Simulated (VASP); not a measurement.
## Co: single point with PBEsol

Crystal: Co.

```
Co
1.0
     2.47200    0.00000    0.00000
    -1.23600    2.14081    0.00000
     0.00000    0.00000    4.02114
Co
2
Cartesian
  1.2360 0.7136 3.0159
  0.0000 1.4272 1.0053
```

```yaml
Program: VASP 6.6.1
Task: single point
Functional: PBEsol
Potentials_or_basis: VASP PAW PBE potentials, release 64 (Co_sv)
Cutoff: 690 eV
k_mesh: 10 × 10 × 6
Occupations: fermi-dirac, width 0.05 eV
Spin: collinear spin, ferromagnetic start
Starting_moments: "[4.0, 4.0] μB"
Fixed_moment: 8 μB
Dipole_correction: no
Further_INCAR_settings: ALGO = Normal; EDIFF = 1e-06; NBANDS = 28
```

```
Pressure                                              : 109.6 GPa
Net moment                                            : 8.00 μB per cell
Site moments                                          : Co +3.33 μB
Valence electrons inside the program's atomic spheres : Co 14.88
```

Stress tensor (GPa, compression positive):
```
105.91   0.00   0.00
  0.00 105.91   0.00
  0.00   0.00 116.96
```

Wall time 92 s on 1 thread of Intel(R) Xeon(R) 6975P-C (Granite Rapids) (shared host), peak memory 0.2 GiB.

Caveat: the stress differs along the axes, from 106 to 117 GPa; the PAW data sets were made with another functional, which shifts forces and pressure a little; the total moment is fixed, so each spin has its own Fermi level and the state may be an excited one.
